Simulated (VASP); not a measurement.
Input of a VASP 6.6.1 run:

INCAR

```
ALGO = Fast
EDIFF = 1E-6
ENCUT = 520
GGA = PS
ISIF = 2
ISMEAR = 0
LASPH = T
LCHARG = F
LREAL = F
LWAVE = F
NBANDS = 23
NELM = 80
PREC = Accurate
SIGMA = 0.15
```

The input KPOINTS:

```
k-points
0
Gamma
  20 14 14
```

POSCAR

```
TiAl
1.0
   -3.1564740774      0.0000000000      0.0000000000
    0.0000000000      3.1564740774      3.1564740774
    0.0000000000      3.1564740774     -3.1564740774
Ti Al
2 2
Direct
    1.0000000000      0.0089289065     -0.0089289065
    1.0000000000      0.5089289065      0.4910710935
    0.5000000000      0.4841595404      0.0158404596
    0.5000000000     -0.0158404596      0.5158404596
```

Potentials or basis: VASP PAW PBE potentials, release 64 (Ti_sv, Al).

Run with:

```sh
$ cat potpaw_PBE.64/Ti_sv/POTCAR potpaw_PBE.64/Al/POTCAR > POTCAR
$ mpirun -np 1 vasp_std > vasp.out
```

Estimate the largest force.

1.031 eV/Å.

Predict the pressure.

1.1 GPa.

What does it give for the band gap on the k mesh?

Zero (bands 15 and 16 overlap by 1.83 eV).

Forces in eV/Å, atoms in the order of the input:
```
Ti   0.000  0.000 -1.031
Ti   0.000  0.000 -1.031
Al   0.000  0.000  1.031
Al   0.000  0.000  1.031
```

Caveat: the cell differs from its parent crystal (atoms displaced along a vibrational mode); the PAW data sets were made with another functional, which shifts forces and pressure a little.

Cost: the PBEsol single point behind this (4 atoms in its input) took 41 min of wall time on one MPI rank of virtual AMD Turin. The host was shared, so the time is rough.
